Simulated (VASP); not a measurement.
# B4PdRu2 (P6/mmm) in VASP: a series of runs, part 2 of 2

VASP 6.6.1. The steps go on from the part before.

**5. Relaxation of cell and atoms, PBE**

This run uses another cell than the first one, of 11.92 Å³/atom.

Input file INCAR:

```
PREC = Accurate
ENCUT = 500
EDIFF = 1E-7
ISMEAR = 0
SIGMA = 0.2
LREAL = F
LASPH = T
NELM = 120
ALGO = Normal
ISIF = 3
LWAVE = F
LCHARG = F
GGA = PE
IBRION = 2
NSW = 36
EDIFFG = -0.08
GGA_COMPAT = F
NELMIN = 4
```

Input file KPOINTS:

```
Automatic mesh
0
Gamma
  4 4 3
```

Input file POSCAR:

```
B4PdRu2
1.0
    4.2246235700      0.0000000000      0.0000000000
   -2.1123117800      3.6586313300      0.0000000000
    0.0000000000      0.0000000000      5.3977296700
B Ru Pd
4 2 1
Direct
    0.0000000000      0.0000000000      0.8426110000
    0.0000000000      0.0000000000      0.1573890000
    0.3333333300      0.6666666700      0.0000000000
    0.6666666700      0.3333333300      0.0000000000
    0.3333333300      0.6666666700      0.5000000000
    0.6666666700      0.3333333300      0.5000000000
    0.0000000000      0.0000000000      0.5000000000
```

Launch:

```
$ cat potpaw_PBE.64/B/POTCAR potpaw_PBE.64/Ru_pv/POTCAR potpaw_PBE.64/Pd/POTCAR > POTCAR
$ mpirun -np 1 vasp_std > vasp.out
```

Wall time 3.5 min (1 thread of Intel Xeon 8481C, shared host); peak memory 0.21 GiB.

It converged, with:

```
Free energy                           : -38.0089 eV
Relaxed volume                        : 13.09 Å³/atom
Relaxed cell                          : a = 4.479 Å, b = 4.479 Å, c = 5.274 Å, α = 90.00°, β = 90.00°, γ = 120.00°
Space group after relaxing (to 0.1 Å) : P6/mmm (No. 191)
Energy gained by relaxing             : 176.7 meV/atom
Ionic steps                           : 10
Pressure after relaxing               : -0.1 GPa
Largest force after relaxing          : 0.044 eV/Å
Band gap on the k mesh                : zero (bands 25 and 26 overlap by 0.93 eV)
```

Forces on the atoms (eV/Å):
```
B    0.000  0.000  0.044
B    0.000  0.000 -0.044
B    0.000  0.000  0.000
B    0.000  0.000  0.000
Ru   0.000  0.000  0.000
Ru   0.000  0.000  0.000
Pd   0.000  0.000  0.000
```

Stress tensor (GPa, compression positive):
```
-0.13  0.00  0.00
 0.00 -0.13  0.00
 0.00  0.00 -0.01
```

Step by step:
| step | energy change (eV) | largest force (eV/Å) | pressure (GPa) | volume (Å³) |
| --- | --- | --- | --- | --- |
| 1 | 0.0000 | 5.2404 | 20.54 | 83.43 |
| 2 | 2.5435 | 23.1798 | -5.61 | 103.03 |
| 3 | -1.0987 | 1.6014 | 0.65 | 90.99 |
| 4 | -1.1036 | 1.0927 | 1.44 | 90.52 |
| 5 | -1.2126 | 1.0782 | -2.00 | 92.76 |
| 6 | -1.2184 | 0.6597 | -1.53 | 92.35 |
| 7 | -1.2167 | 1.0245 | 0.39 | 91.58 |
| 8 | -1.2363 | 0.0993 | -0.66 | 91.97 |
| 9 | -1.2367 | 0.1532 | 0.35 | 91.40 |
| 10 | -1.2372 | 0.0439 | -0.09 | 91.65 |

Final structure:
```xyz
7
Lattice="4.4793 0.0000 0.0000 -2.2396 3.8792 0.0000 0.0000 0.0000 5.2743" Properties=species:S:1:pos:R:3 pbc="T T T"
B     0.0000    0.0000    4.5185
B     2.2396    3.8792    0.7557
B     0.0000    2.5861    0.0000
B     2.2396    1.2931    0.0000
Ru    0.0000    2.5861    2.6371
Ru    2.2396    1.2931    2.6371
Pd    0.0000    0.0000    2.6371
```

Levels at points of the mesh, in eV from the Fermi level:
| k point | band 23 | band 24 | band 25 | band 26 | band 27 | band 28 |
| --- | --- | --- | --- | --- | --- | --- |
| (0.00, 0.00, 0.00) | -1.05 | -1.05 | -0.56 | -0.56 | 0.18 | 0.18 |
| (0.50, 0.00, 0.00) | -0.36 | 0.00 | 0.24 | 0.26 | 1.12 | 1.13 |

Caveat: the k points lie up to 0.40 Å⁻¹ apart in the final cell, too coarse for converged energies and pressures of a metal; the highest band is partly filled, so the run has too few bands; the relaxation stopped at a loose force limit of 0.08 eV/Å, so its end isn't a converged minimum.

**6. Relaxation of cell and atoms, PBE**

This run uses another cell than the first one, of 12.24 Å³/atom.

Input file INCAR:

```
SYSTEM = B4PdRu2
ALGO = Normal ; EDIFF = 1E-7
EDIFFG = -0.08 ; ENCUT = 500
GGA = PE ; GGA_COMPAT = .False.
IBRION = 2 ; ISIF = 3
ISMEAR = 0 ; LASPH = .True.
LCHARG = .False. ; LREAL = .False.
LWAVE = .False. ; NELM = 120
NELMIN = 4 ; NSW = 36
PREC = Accurate ; SIGMA = 0.2
```

Input file KPOINTS:

```
k-points
0
Gamma
  5 5 2
  0 0 0
```

Input file POSCAR:

```
B4PdRu2
1.0
    3.5982764500      0.0000000000      0.0000000000
   -1.7991382300      3.1161988200      0.0000000000
    0.0000000000      0.0000000000      7.6384967800
B Ru Pd
4 2 1
Direct
    0.3333333300      0.6666666700      0.8485108800
    0.3333333300      0.6666666700      0.1514891200
    0.6666666700      0.3333333300      0.1514891200
    0.6666666700      0.3333333300      0.8485108800
    0.3333333300      0.6666666700      0.5000000000
    0.6666666700      0.3333333300      0.5000000000
    0.0000000000      0.0000000000      0.5000000000
```

Potentials or basis: VASP PAW PBE potentials, release 64 (B, Ru_pv, Pd).

Launch:

```
$ cat potpaw_PBE.64/B/POTCAR potpaw_PBE.64/Ru_pv/POTCAR potpaw_PBE.64/Pd/POTCAR > POTCAR
$ mpirun -np 1 vasp_std > vasp.out
```

Wall time 7.1 min (1 thread of Intel Xeon Platinum 8488C (Sapphire Rapids), shared host); peak memory 0.22 GiB.

Results (log left out):

```yaml
Free_energy: -41.5631 eV
Relaxed_volume: 14.57 Å³/atom
Relaxed_cell: a = 4.587 Å, b = 4.587 Å, c = 5.596 Å, α = 90.00°, β = 90.00°, γ = 120.00°
Space_group_after_relaxing_to_0.1_Å: P6/mmm (No. 191)
Pressure_after_relaxing: 0.0 GPa
Largest_force_after_relaxing: 0.033 eV/Å
Band_gap_on_the_k_mesh: zero (bands 25 and 26 overlap by 0.65 eV)
```

Forces in eV/Å, atoms in the order of the input:
```
B    0.000  0.000 -0.033
B    0.000  0.000  0.033
B    0.000  0.000  0.033
B    0.000  0.000 -0.033
Ru   0.000  0.000  0.000
Ru   0.000  0.000  0.000
Pd   0.000  0.000  0.000
```

Stress tensor (GPa, compression positive):
```
-0.41  0.00  0.00
 0.00 -0.41  0.00
 0.00  0.00  0.87
```

Final structure:
```yaml
crystal:
  lattice:
    - [4.58710, 0.00000, 0.00000]
    - [-2.29355, 3.97255, 0.00000]
    - [0.00000, 0.00000, 5.59624]
  atoms:
    - { symbol: B, position: [0.33333, 0.66667, 0.85222] }
    - { symbol: B, position: [0.33333, 0.66667, 0.14778] }
    - { symbol: B, position: [0.66667, 0.33333, 0.14778] }
    - { symbol: B, position: [0.66667, 0.33333, 0.85222] }
    - { symbol: Ru, position: [0.33333, 0.66667, 0.50000] }
    - { symbol: Ru, position: [0.66667, 0.33333, 0.50000] }
    - { symbol: Pd, position: [0.00000, 0.00000, 0.50000] }
```

Levels at points of the mesh, in eV from the Fermi level:
| k point | band 21 | band 22 | band 23 | band 24 | band 25 | band 26 | band 27 | band 28 | band 29 | band 30 |
| --- | --- | --- | --- | --- | --- | --- | --- | --- | --- | --- |
| (0.00, 0.00, 0.00) | -2.00 | -2.00 | -1.09 | -0.94 | -0.94 | 0.12 | 0.12 | 0.23 | 1.90 | 1.90 |
| (0.00, 0.00, 0.50) | -1.73 | -1.55 | -1.08 | -0.07 | -0.07 | 0.61 | 0.61 | 1.65 | 2.47 | 2.47 |

Caveat: the k points lie up to 0.56 Å⁻¹ apart in the final cell, too coarse for converged energies and pressures of a metal; the volume moved by over 15 % at a fixed basis, so the end points are rough; the relaxation stopped at a loose force limit of 0.08 eV/Å, so its end isn't a converged minimum.

**7. Overview**

```tsv
task	cell	k mesh	gap on the mesh (eV)	pressure (GPa)	relaxed volume (Å³/atom)	largest force (eV/Å)
relaxation of cell and atoms	relaxed from a = 4.575, b = 4.575, c = 4.173 Å, angles 90.0, 90.0, 120.0°, 7 atoms, atomic positions A	4 × 4 × 4	none	0.0	20.42	-
single point	a = 3.975, b = 3.975, c = 5.934 Å, angles 90.0, 90.0, 120.0°, 7 atoms, atomic positions B	5 × 5 × 3	none	0.2	-	0.01
relaxation of cell and atoms	relaxed from a = 4.244, b = 4.244, c = 5.506 Å, angles 90.0, 90.0, 120.0°, 7 atoms, atomic positions C	4 × 4 × 3	none	-0.1	11.60	0.06
relaxation of cell and atoms	relaxed from a = 4.225, b = 4.225, c = 5.398 Å, angles 90.0, 90.0, 120.0°, 7 atoms, atomic positions D	4 × 4 × 3	none	-0.1	13.09	0.04
relaxation of cell and atoms	relaxed from a = 3.598, b = 3.598, c = 7.638 Å, angles 90.0, 90.0, 120.0°, 7 atoms, atomic positions E	5 × 5 × 2	none	0.0	14.57	0.03
```

Alike in all rows: level PBE; potentials or basis VASP PAW PBE potentials, release 64 (B, Ru_pv, Pd); no spin polarisation; cutoff (eV) 500; smearing gaussian 0.2 eV.

Caveats: all runs use coarse meshes; the relaxation stopped at a loose force limit of 0.08 eV/Å, so its end isn't a converged minimum (at least some runs); the volume moved by over 15 % at a fixed basis, so the end points are rough (at least some runs); the highest band is partly filled, so the run has too few bands (at least some runs).

Total energies depend on the potentials used, so only differences within one code and one set of settings carry meaning.
